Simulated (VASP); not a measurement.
Wanted: the native input for a VASP 6.6.1 run.

```
Task                   : single point
Functional             : r2SCAN
Potentials or basis    : VASP PAW PBE potentials, release 64 (Pt, P)
Cutoff                 : 520 eV
k mesh                 : 12 × 12 × 12
Occupations            : gaussian, width 0.05 eV
Spin                   : no spin polarisation
Dipole correction      : no
Further INCAR settings : ALGO = Normal; EDIFF = 1e-06; NBANDS = 14
```

Crystal: PPt.

```
Pt P
1.0
     0.00000    2.66166    2.66166
     2.66166    0.00000    2.66166
     2.66166    2.66166    0.00000
Pt P
1 1
Direct
  0.98497 0.01503 0.01503
  0.25000 0.25000 0.25000
```

This cell differs from its parent crystal: atom 1 (Pt) moved 0.08 Å along x.

These files were run (other wordings do the same):

POSCAR

```
PPt
1.0
    0.0000000000      2.6616641766      2.6616641766
    2.6616641766      0.0000000000      2.6616641766
    2.6616641766      2.6616641766      0.0000000000
Pt P
1 1
Direct
   -0.0150281919      0.0150281919      0.0150281919
    0.2500000000      0.2500000000      0.2500000000
```

INCAR.step1

```
SYSTEM = PPt
ALGO = Normal ; EDIFF = 1E-4
ENCUT = 520 ; GGA = PE
ISMEAR = 0 ; LASPH = .True.
LCHARG = .False. ; LREAL = .False.
LWAVE = .True. ; NBANDS = 14
NELM = 100 ; PREC = Accurate
SIGMA = 0.05
```

INCAR.step2

```
SYSTEM = PPt
ALGO = Normal ; EDIFF = 1E-6
ENCUT = 520 ; ISIF = 2
ISMEAR = 0 ; ISTART = 1
LASPH = .True. ; LCHARG = .True.
LELF = .True. ; LMIXTAU = .True.
LREAL = .False. ; LVHAR = .True.
LWAVE = .False. ; METAGGA = R2SCAN
NBANDS = 14 ; NELM = 100
PREC = Accurate ; SIGMA = 0.05
```

KPOINTS

```
k-points
0
Gamma
  12 12 12
  0 0 0
```

Potentials or basis: VASP PAW PBE potentials, release 64 (Pt, P).

Launch:

```sh
$ cat potpaw_PBE.64/Pt/POTCAR potpaw_PBE.64/P/POTCAR > POTCAR
$ cp INCAR.step1 INCAR
$ mpirun -np 1 vasp_std > vasp.out
$ cp INCAR.step2 INCAR
$ mpirun -np 1 vasp_std > vasp.out
```

Results of the run:

```json
{
 "Pressure": "0.4 GPa",
 "Largest force": "0.878 eV/Å"
}
```

Caveat: the cell differs from its parent crystal (atom 1 (Pt) moved 0.08 Å along x); the PAW data sets were made with another functional, which shifts forces and pressure a little.

It took 5.4 min on 1 thread of Intel(R) Xeon(R) Platinum 8488C (Sapphire Rapids), with other jobs on the host, peak memory 0.28 GiB.
